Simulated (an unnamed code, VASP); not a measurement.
# K in VASP and in the unnamed code

Contents of INCAR:

```
  PREC = Accurate
  ENCUT = 520
  EDIFF = 1E-6
  ISMEAR = -1
  SIGMA = 0.05
  LREAL = F
  LASPH = T
  NELM = 60
  ALGO = Normal
  ISIF = 2
  LWAVE = F
  LCHARG = T
  GGA = PS
  LELF = T
  LVHAR = T
  NBANDS = 16
```

File KPOINTS:

```
regular mesh
0
Gamma
  10 10 5
```

File POSCAR:

```
K
1.0
    4.3327933844      0.0000000000      0.0000000000
   -2.1663966922      3.7523091402      0.0000000000
    0.0000000000      0.0000000000      7.0191252827
K
2
Direct
    0.3333333333      0.6666666667      0.2500000000
    0.6666666667      0.3333333333      0.7500000000
```

Input for the unnamed code:

```yaml
crystal:
  lattice:
    - [4.3327933844, 0.0, 0.0]
    - [-2.1663966922, 3.7523091402, 0.0]
    - [0.0, 0.0, 7.0191252827]
  atoms:
    - { symbol: K, position: [0.3333333333, 0.6666666667, 0.25] }
    - { symbol: K, position: [0.6666666667, 0.3333333333, 0.75] }
kpoints:
  mp_grid: { grid: [10, 10, 5] }
scf:
  occupations: { method: fermi_dirac, width: 0.05 }
hamiltonian:
  xc: pbesol
  pseudopotentials: { kind: paw }
output:
  forces: true
  stress: true
  eigenvalues: true
  populations: true
```

Change from the starting cell: volume scaled by 0.8, PAW files.

Alike in both runs: task single point; functional PBEsol; k mesh 10 × 10 × 5; occupations fermi-dirac, width 0.05 eV; no spin polarisation.

|  | VASP | unnamed code |
| --- | --- | --- |
| version | VASP 6.6.1 | unnamed code |
| potentials or method | VASP PAW PBE potentials, release 64 (K_sv) | PAW with the unnamed code's default frozen-core files, scalar-relativistic |
| plane-wave cutoff (eV) | 520 | 420 |
| valence electrons in the cell | 18 | 18 |

|  | VASP | unnamed code | unnamed code less VASP |
| --- | --- | --- | --- |
| pressure (GPa) | 1.2 | 1.2 | +0.01 |

VASP's potentials were made for PBE, not for PBEsol.

Cost of the runs:

|  | VASP | unnamed code |
| --- | --- | --- |
| wall time | not given | 3.9 s |
| run on | 1 core | 1 thread |
| processor | Intel Xeon Platinum 8488C (Sapphire Rapids) | Arm Neoverse V1 |
| launch command | `mpirun -np 1 vasp_std > vasp.out` | `dft run input.yaml --threads 1 --pin off --max-ram 2048MiB --backend cpu --events-out ev --progress --plain --runs-dir out` |

Each time is that of a single run on a shared host, so it is rough. A run may also have computed things that aren't shown. The unnamed code was a development build. These times show the scale of the cost.
